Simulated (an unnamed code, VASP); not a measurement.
**Two plane-wave programs on Zr2S**

```
CELL_PARAMETERS angstrom
5.47311 0.00000 0.00000
0.00000 5.47311 0.00000
0.00000 0.00000 5.47311
ATOMIC_POSITIONS crystal
Zr 0.25000 0.25000 0.75000
Zr 0.75000 0.25000 0.25000
Zr 0.25000 0.75000 0.25000
Zr 0.75000 0.75000 0.75000
S 0.00000 0.00000 0.00000
S 0.50000 0.50000 0.50000
```

Change from the starting cell: species swapped into the Au2S type (Pn-3m, No. 224).

Alike in both runs: task relaxation of cell and atoms; functional PBE; k mesh 8 × 8 × 8; occupations gaussian, width 0.1 eV; no spin polarisation.

```csv
,VASP,unnamed code
version,VASP 6.6.1,unnamed code
potentials or method,"VASP PAW PBE potentials, release 64 (Zr_sv, S)","scalar-relativistic, plane waves, PAW"
plane-wave cutoff (eV),500,420
valence electrons in the cell,60,60
```

|  | VASP | unnamed code | unnamed code less VASP |
| --- | --- | --- | --- |
| gap on the k mesh at the Fermi level, each at its own relaxed structure (eV) | none | none | - |
| relaxed volume (Å³/atom) | 27.35 | 27.36 | +0.008 |
| relaxed length of the cell vector where the two differ most in proportion (Å) | 5.475 | 5.476 | +0.0005 |

A gap of «none» marks a metal or a gap that the smearing closes.

Time and hardware:

|  | VASP | unnamed code |
| --- | --- | --- |
| wall time | not given | 47 s |
| run on | 1 core | 1 thread |
| processor | virtual AMD Turin | Arm Neoverse V1 |
| launch command | `mpirun -np 1 vasp_std > vasp.out` | `dft run input.yaml --threads 1 --pin off --max-ram 2560MiB --backend cpu --events-out ev --progress --plain --runs-dir out` |

Each time is that of a single run on a host shared with other jobs, which can slow it. The unnamed code's time covers its whole relaxation, of 3 steps. The unnamed code was a development build. These times show the scale of the cost.
